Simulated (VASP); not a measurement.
## Mg16O15 (a cell with a defect) (vacancy hop of O): single point with PBE

Crystal: Mg16O15 (a cell with a defect) (vacancy hop of O).

```
Mg O
1.0
    -4.25438    4.25438    4.25438
     4.25438   -4.25438    4.25438
     4.25438    4.25438   -4.25438
Mg O
16 15
Direct
  0.00996 0.01150 0.01132
  0.99641 0.24853 0.74811
  0.01166 0.49891 0.49874
  0.99642 0.74830 0.24832
  0.24778 0.99659 0.75200
  0.25273 0.23387 0.51755
  0.25278 0.51782 0.23364
  0.24776 0.75220 0.99637
  0.50078 0.00057 0.50051
  0.49509 0.24861 0.24843
  0.50079 0.50070 0.00036
  0.49307 0.74444 0.74425
  0.73981 0.99208 0.24780
  0.73989 0.24800 0.99196
  0.75787 0.50452 0.75322
  0.75785 0.75338 0.50434
  0.99336 0.99650 0.49757
  0.11995 0.31352 0.31337
  0.99336 0.49779 0.99626
  0.00171 0.75107 0.75091
  0.25134 0.99260 0.24898
  0.25137 0.24915 0.99238
  0.25159 0.50319 0.76177
  0.25163 0.76200 0.50303
  0.50276 0.00152 0.00137
  0.50358 0.25199 0.75242
  0.50360 0.75262 0.25181
  0.75109 0.00160 0.75552
  0.75094 0.24972 0.49559
  0.75094 0.49578 0.24955
  0.75110 0.75572 0.00145
```

* Program: VASP 6.6.1
* Task: single point
* Functional: PBE
* Potentials or basis: VASP PAW PBE potentials, release 64 (Mg, O)
* Cutoff: 520 eV
* k mesh: 1 × 1 × 1
* Occupations: fermi-dirac, width 0.01 eV
* Spin: no spin polarisation
* Dipole correction: no
* Further INCAR settings: LREAL = Auto; ALGO = Normal; EDIFF = 1e-06; NBANDS = 82

| Quantity | Value |
| --- | --- |
| Pressure | 3.6 GPa |
| Largest force | 3.113 eV/Å |
| Band gap on the k mesh | 3.16 eV |

Forces in eV/Å, atoms in the order of the input:
```
Mg   0.068  0.067  0.067
Mg   0.000  0.060  0.056
Mg   0.013  0.024  0.026
Mg   0.004  0.056  0.059
Mg  -0.003 -0.012  0.077
Mg   0.032 -0.154  0.388
Mg   0.033  0.394 -0.173
Mg  -0.003  0.077 -0.012
Mg   0.004  0.028  0.035
Mg  -0.125  0.157  0.157
Mg   0.002  0.035  0.028
Mg   0.189  0.193  0.192
Mg   0.008  0.167  0.053
Mg   0.009  0.048  0.165
Mg   0.006 -0.069  0.048
Mg   0.006  0.049 -0.065
O   -0.007  0.090  0.072
O   -0.154 -2.210 -2.187
O   -0.008  0.079  0.088
O    0.001  0.084  0.086
O    0.072  0.054  0.130
O    0.077  0.128  0.052
O   -0.118  0.021  0.173
O   -0.122  0.171  0.018
O    0.001  0.119  0.123
O   -0.004 -0.010  0.009
O   -0.004  0.006 -0.011
O    0.107  0.066  0.111
O   -0.093  0.111  0.060
O   -0.096  0.061  0.112
O    0.104  0.109  0.065
```

Stress tensor (GPa, compression positive):
```
 2.37 -0.03 -0.03
-0.03  4.27 -1.26
-0.03 -1.26  4.27
```

Levels at points of the mesh, in eV from the valence-band top:
```csv
k point,band 58,band 59,band 60,band 61,band 62,band 63,band 64,band 65
"(0.00, 0.00, 0.00)",-2.47,-2.35,-2.16,0.00,3.16,4.52,4.64,4.94
```

Wall time 61 s on 1 thread of Intel(R) Xeon(R) Platinum 8488C (Sapphire Rapids), on a shared host, peak memory 0.39 GiB.

Caveat: the k points lie up to 1.04 Å⁻¹ apart.
